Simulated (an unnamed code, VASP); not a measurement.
**GaP in VASP and in the unnamed code**

```
P Ga
1.0
     3.89267    0.00000    0.00000
    -1.94634    3.37116    0.00000
     0.00000    0.00000   15.79459
P Ga
1 1
Direct
  0.00000 0.00000 0.47485
  0.33333 0.66667 0.52515
```

Alike in both runs: task single point; functional PBE; k mesh 9 × 9 × 1; occupations gaussian, width 0.05 eV; no spin polarisation.

|  | VASP | unnamed code |
| --- | --- | --- |
| version | VASP 6.6.1 | unnamed code |
| potentials or method | VASP PAW PBE potentials, release 64 (P, Ga_d) | scalar-relativistic, plane waves, PAW |
| plane-wave cutoff (eV) | 520 | 420 |
| valence electrons in the cell | 18 | 18 |

```csv
,VASP,unnamed code,unnamed code less VASP
gap on the k mesh at the Fermi level (eV),1.30,1.31,+0.011
least direct gap on the mesh (eV),1.75,1.75,-0.001
rms of the force components (eV/Å),0.724,0.723,-0.0013
```

Atom by atom the forces differ by 0.001 eV/Å (rms over components).

Cost of the runs:

- unnamed code: 4.6 s of wall time on 1 thread of an Arm Neoverse V1, started by `dft run input.yaml --threads 1 --pin off --max-ram 2560MiB --backend cpu --events-out ev --progress --plain --runs-dir out`.

Each time is that of a single run on a host shared with other jobs, which can slow it. A time includes anything else that the run computed. The unnamed code was a development build.
